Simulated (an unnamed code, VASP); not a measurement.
# Two plane-wave programs on CsH2

File INCAR:

```
ALGO = Normal ; EDIFF = 1E-7
EDIFFG = -0.01 ; ENCUT = 600
GGA = PE ; IBRION = 2
ISIF = 3 ; ISMEAR = 0
LASPH = True ; LCHARG = False
LREAL = False ; LWAVE = False
NELM = 80 ; NSW = 100
PREC = Accurate ; SIGMA = 0.1
```

File KPOINTS:

```
k-points
0
Gamma
  12 12 12
```

Contents of POSCAR:

```
CsH2
1.0
    4.0135420867      0.0000000000      0.0000000000
   -2.0067710433      3.4758294062      0.0000000000
    0.0000000000      0.0000000000      4.1606718745
Cs H
1 2
Direct
    0.0000000000      0.0000000000      0.0000000000
    0.3333333333      0.6666666667      0.5000000000
    0.6666666667      0.3333333333      0.5000000000
```

Input for the unnamed code:

```yaml
crystal:
  lattice:
    - [4.0135420867, 0.0, 0.0]
    - [-2.0067710433, 3.4758294062, 0.0]
    - [0.0, 0.0, 4.1606718745]
  atoms:
    - { symbol: Cs, position: [0.0, 0.0, 0.0] }
    - { symbol: H, position: [0.3333333333, 0.6666666667, 0.5] }
    - { symbol: H, position: [0.6666666667, 0.3333333333, 0.5] }
basis:
  ecutwfc: 420
kpoints:
  mp_grid: { grid: [12, 12, 12] }
hamiltonian:
  xc: pbe
scf:
  occupations: { method: gaussian, width: 0.1 }
output:
  forces: true
  stress: true
  eigenvalues: true
relax:
  adjacent_minimum: "off"
  f_tol: 0.01
  max_steps: 80
  cell: { stress_tol: 0.05 }
```

Alike in both runs: task relaxation of cell and atoms; functional PBE; k mesh 12 × 12 × 12; occupations gaussian, width 0.1 eV; no spin polarisation.

```csv
,VASP,unnamed code
version,VASP 6.6.1,unnamed code
potentials or method,"VASP PAW PBE potentials, release 64 (Cs_sv, H)","scalar-relativistic, plane waves, PAW"
plane-wave cutoff (eV),600,420
valence electrons in the cell,11,11
```

```tsv
	VASP	unnamed code	unnamed code less VASP
gap on the k mesh at the Fermi level, each at its own relaxed structure (eV)	none	none	-
relaxed volume (Å³/atom)	19.49	19.35	-0.141
relaxed length of the cell vector where the two differ most in proportion (Å)	4.026	4.014	-0.0128
```

A gap of «none» marks a metal or a gap that the smearing closes.

Spin-orbit coupling is off throughout.

How long it took:

|  | unnamed code | VASP |
| --- | --- | --- |
| wall time | 11 s | not given |
| run on | 1 thread | 1 core |
| processor | Arm Neoverse V1 | Intel Xeon 6975P-C (Granite Rapids) |
| launch command | `dft run input.yaml --threads 1 --pin off --max-ram 2560MiB --backend cpu --events-out ev --progress --plain --runs-dir out` | `mpirun -np 1 vasp_std > vasp.out` |

Each time is that of a single run on a shared host, so it is rough. The unnamed code's time covers its whole relaxation, of 2 steps. The unnamed code was a development build. These times show the scale of the cost.
